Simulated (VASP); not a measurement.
# PbSe: single point with LDA

The system is PbSe.

```xyz
2
Lattice="0.0000 3.0541 3.0541 3.0541 0.0000 3.0541 3.0541 3.0541 0.0000" Properties=species:S:1:pos:R:3 pbc="T T T"
Pb    0.0000    0.0000    0.0000
Se    3.0541    3.0541    3.0541
```

* Program: VASP 6.6.1
* Task: single point
* Functional: LDA
* Potentials or basis: VASP PAW LDA potentials, release 64 (Pb_d, Se)
* Cutoff: 500 eV
* k mesh: 10 × 10 × 10
* Occupations: gaussian, width 0.01 eV
* Spin: non-collinear spin, zero start, spin-orbit coupling
* Starting moments: [[0.0, 0.0, 0.0], [0.0, 0.0, 0.0]] μB

```json
{
  "Pressure": "-1.9 GPa",
  "Net moment": "0.00 μB per cell",
  "Valence electrons inside the program's atomic spheres": "Pb 11.88; Se 3.80"
}
```

Moments on the atoms (μB; x, y, z):
```
Pb  0.00 0.00 0.00
Se  0.00 0.00 0.00
```

It took 3.2 min on 1 thread of Oxide Virtual Turin-like Processor (shared host), peak memory 0.27 GiB.
